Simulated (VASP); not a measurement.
# Fe (Fd-3m) in VASP: notebook, part 3 of 3

VASP 6.6.1. Earlier steps stand in the parts before.

## (6) Single point, r2SCAN, collinear spin, ferrimagnetic start

This run uses another cell than the first one, of 16.05 Å³/atom.

The input, POSCAR:

```
Fe
1.0
    0.0000000000      2.5224401523      2.5224401523
    2.5224401523      0.0000000000      2.5224401523
    2.5224401523      2.5224401523      0.0000000000
Fe
2
Direct
    0.1250000000      0.1250000000      0.1250000000
    0.8750000000      0.8750000000      0.8750000000
```

The input, INCAR.step1:

```
SYSTEM = Fe
ALGO = Normal ; EDIFF = 1E-5
ENCUT = 660 ; GGA = PE
GGA_COMPAT = .FALSE. ; ISMEAR = -1
ISPIN = 2 ; LASPH = .TRUE.
LCHARG = .FALSE. ; LMAXMIX = 4
LREAL = .FALSE. ; LWAVE = .TRUE.
MAGMOM = 2.499 -0.85 ; NBANDS = 19
NELM = 200 ; PREC = Accurate
SIGMA = 0.1
```

The input, INCAR.step2:

```
SYSTEM = Fe
ALGO = Normal ; EDIFF = 1E-6
ENCUT = 660 ; GGA_COMPAT = .FALSE.
ISIF = 2 ; ISMEAR = -1
ISPIN = 2 ; ISTART = 1
LASPH = .TRUE. ; LCHARG = .FALSE.
LMAXMIX = 4 ; LMIXTAU = .TRUE.
LORBIT = 11 ; LREAL = .FALSE.
LWAVE = .FALSE. ; MAGMOM = 2.499 -0.85
METAGGA = R2SCAN ; NBANDS = 19
NELM = 200 ; PREC = Accurate
SIGMA = 0.1
```

The input, KPOINTS:

```
k-points
0
G
  6 6 6
  0 0 0
```

Potentials or basis: VASP PAW PBE potentials, release 64 (Fe).

Launch:

```
cat potpaw_PBE.64/Fe/POTCAR > POTCAR
cp INCAR.step1 INCAR
mpirun -np 1 vasp_std > vasp.out
cp INCAR.step2 INCAR
mpirun -np 1 vasp_std > vasp.out
```

OUTCAR:

```text
SYSTEM = Fe
   EDIFF = 1E-6
   ENCUT = 660
   ISIF = 2
   ISMEAR = -1
   ISPIN = 2
   ISTART = 1
   LASPH = .TRUE.
   LORBIT = 11
   LREAL = .FALSE.
   METAGGA = R2SCAN
   NELM = 200
   PREC = Accurate

 ion  position               nearest neighbor table
   1  0.125  0.125  0.125-   2 2.18   2 2.18   2 2.18   2 2.18
   2  0.875  0.875  0.875-   1 2.18   1 2.18   1 2.18   1 2.18

  LATTYP: Found a face centered cubic cell.
 ALAT       =     5.0448803046

  Lattice vectors:

 A1 = (   0.0000000000,   2.5224401523,   2.5224401523)
 A2 = (   2.5224401523,   0.0000000000,   2.5224401523)
 A3 = (   2.5224401523,   2.5224401523,   0.0000000000)

Analysis of symmetry for initial positions (statically):
=====================================================================
 Subroutine PRICEL returns:
 Original cell was already a primitive cell.

 Routine SETGRP: Setting up the symmetry group for a
 face centered cubic supercell.

 Subroutine GETGRP returns: Found 48 space group operations
 (whereof 12 operations were pure point group operations)
 out of a pool of 48 trial point group operations.

The static configuration has the point symmetry D_3d.
 The point group associated with its full space group is O_h .

Analysis of symmetry for dynamics (positions and initial velocities):
=====================================================================
 Subroutine PRICEL returns:
 Original cell was already a primitive cell.

 Routine SETGRP: Setting up the symmetry group for a
 face centered cubic supercell.

 Subroutine GETGRP returns: Found 48 space group operations
 (whereof 12 operations were pure point group operations)
 out of a pool of 48 trial point group operations.

The dynamic configuration has the point symmetry D_3d.
 The point group associated with its full space group is O_h .

Analysis of structural, dynamic, and magnetic symmetry:
=====================================================================
 Subroutine PRICEL returns:
 Original cell was already a primitive cell.
[... 146 lines left out ...]
  free energy    TOTEN  =       -24.79845787 eV

  energy without entropy =      -24.70040537  energy(sigma->0) =      -24.74943162

 E-fermi :   2.6937     XC(G=0): -11.7065

 val. band max:        2.6703557476   @ k =   0.5000   0.1667   0.0000
 cond. band min:       2.7620774000   @ k =  -0.1667   0.1667   0.0000
 fundamental gap:      0.0917216524
 Fermi energy:         2.6937023305

 spin component 1

 k-point     1 :       0.0000    0.0000    0.0000
  band No.  band energies     occupation
      1      -3.7595      1.00000
      2       0.1972      1.00000
      3       0.1972      1.00000
      4       0.3522      1.00000
      5       0.3523      1.00000
      6       0.3523      1.00000
[... 328 lines left out ...]
      5       1.2245      1.00000
      6       1.2277      1.00000
[... 11 lines left out ...]
     18      22.0861      0.00000
     19      28.9091      0.00000
 Fermi energy:         2.6937023305

 spin component 2

 k-point     1 :       0.0000    0.0000    0.0000
  band No.  band energies     occupation
      1      -3.7595      1.00000
      2       0.1973      1.00000
      3       0.1973      1.00000
      4       0.3520      1.00000
      5       0.3520      1.00000
      6       0.3520      1.00000
[... 329 lines left out ...]
      6       1.2276      1.00000
[... 11 lines left out ...]
     18      22.0860      0.00000
     19      28.9089      0.00000

------------------------ aborting loop because EDIFF is reached ----------------------------------------

  FORCE on cell =-STRESS in cart. coord.  units (eV):
  Direction    XX          YY          ZZ          XY          YZ          ZX
  --------------------------------------------------------------------------------------
  -------------------------------------------------------------------------------------
  Total       -3.6450726     -3.6450726     -3.6450726      0.0000000      0.0000000      0.0000000
  in kB     -181.9383120   -181.9383120   -181.9383120      0.0000000      0.0000000      0.0000000
  external PRESSURE =    -181.9383120 kB  Pullay stress =       0.0000000 kB

 VOLUME and BASIS-vectors are now :
 -----------------------------------------------------------------------------
  energy-cutoff  :      660.00
  volume of cell :       32.10
      direct lattice vectors                 reciprocal lattice vectors
     0.000000000  2.522440152  2.522440152    -0.198220758  0.198220758  0.198220758
     2.522440152  0.000000000  2.522440152     0.198220758 -0.198220758  0.198220758
     2.522440152  2.522440152  0.000000000     0.198220758  0.198220758 -0.198220758

 POSITION                                       TOTAL-FORCE (eV/Angst)
 -----------------------------------------------------------------------------------
      0.63061      0.63061      0.63061        -0.000000     -0.000000     -0.000000
      4.41427      4.41427      4.41427         0.000000      0.000000      0.000000
 -----------------------------------------------------------------------------------
    total drift:                                0.000000      0.000000      0.000000

  FREE ENERGIE OF THE ION-ELECTRON SYSTEM (eV)
  ---------------------------------------------------
  free  energy   TOTEN  =       -24.7984578732 eV

  energy  without entropy=      -24.7004053717  energy(sigma->0) =      -24.74943162

 total charge

# of ion       s       p       d       tot
------------------------------------------
    1        0.557   0.392   6.371   7.320
    2        0.557   0.392   6.371   7.320
--------------------------------------------------
tot          1.114   0.784  12.743  14.641

 magnetization (x)

# of ion       s       p       d       tot
------------------------------------------
    1        0.000   0.000   0.009   0.009
    2       -0.000  -0.000  -0.009  -0.009
--------------------------------------------------
tot          0.000  -0.000   0.000   0.000
```

OUTCAR.step1:

```text
SYSTEM = Fe
   EDIFF = 1E-5
   ENCUT = 660
   GGA = PE
   ISMEAR = -1
   ISPIN = 2
   LASPH = .TRUE.
   LREAL = .FALSE.
[... 937 lines left out ...]
      0.63061      0.63061      0.63061         0.000000      0.000000      0.000000
      4.41427      4.41427      4.41427        -0.000000     -0.000000     -0.000000
 -----------------------------------------------------------------------------------
    total drift:                                0.000000      0.000000      0.000000

  FREE ENERGIE OF THE ION-ELECTRON SYSTEM (eV)
  ---------------------------------------------------
  free  energy   TOTEN  =       -13.8776041825 eV

  energy  without entropy=      -13.7759101619  energy(sigma->0) =      -13.82675717
```

Wall time 2 min (1 thread of Intel Xeon 8481C, shared host); peak memory 0.2 GiB.

What came out:

- Free energy: -24.7985 eV
- Pressure: -18.2 GPa
- Band gap on the k mesh: zero (filled and empty bands overlap)
- Net moment: 0.00 μB per cell
- Valence electrons inside the program's atomic spheres: Fe 7.32

Levels at points of the mesh, in eV from the Fermi level:
Spin up:
```
           k point  band 6  band 7  band 8  band 9  band 10  band 11
(0.00, 0.00, 0.00)   -2.34   -0.34   -0.34   -0.34     1.06     1.06
(0.50, 0.00, 0.00)   -2.32   -1.10    0.10    0.10     0.87     0.87
(0.50, 0.50, 0.00)   -1.51   -0.68   -0.67    1.06     1.06     2.56
```
Spin down:
| k point | band 5 | band 6 | band 7 | band 8 | band 9 | band 10 | band 11 | band 12 |
| --- | --- | --- | --- | --- | --- | --- | --- | --- |
| (0.00, 0.00, 0.00) | -2.34 | -2.34 | -0.34 | -0.34 | -0.34 | 1.06 | 1.06 | 13.70 |
| (0.50, 0.00, 0.00) | -2.32 | -2.32 | -1.10 | 0.10 | 0.10 | 0.87 | 0.87 | 2.25 |
| (0.50, 0.50, 0.00) | -1.51 | -1.51 | -0.68 | -0.67 | 1.06 | 1.06 | 2.56 | 2.57 |

Caveat: the cell stands under tension; the moments typed at the start vanished in this run; the PAW data sets were made with another functional, which shifts forces and pressure a little.

## (7) Overview

| task | potentials or basis | spin | cell | k mesh | cutoff (eV) | gap on the mesh (eV) | pressure (GPa) |
| --- | --- | --- | --- | --- | --- | --- | --- |
| single point | VASP PAW PBE potentials, release 64 (Fe_sv) | off | a = 3.261 Å, angles 60.0°, 2 atoms | 13 × 13 × 13 | 760 | none | 28.9 |
| single point | VASP PAW PBE potentials, release 64 (Fe) | off | a = 3.403 Å, angles 60.0°, 2 atoms | 11 × 11 × 11 | 660 | none | -1.0 |
| relaxation of cell and atoms | VASP PAW PBE potentials, release 64 (Fe) | off | relaxed from a = 3.556 Å, angles 60.0°, 2 atoms | 11 × 11 × 11 | 660 | none | 0.0 |
| single point | VASP PAW PBE potentials, release 64 (Fe) | non-collinear, zero start, SOC | a = 3.403 Å, angles 60.0°, 2 atoms | 11 × 11 × 11 | 660 | - | -1.0 |

Alike in all rows: level r2SCAN; smearing fermi-dirac 0.1 eV.

Caveats: the PAW data sets were made with another functional, which shifts forces and pressure a little; the cell stands under pressure (at least some runs).

Total energies depend on the potentials used, so only differences within one code and one set of settings carry meaning.

The gap in the log of VASP goes by the Fermi energy; the results here count the filled bands.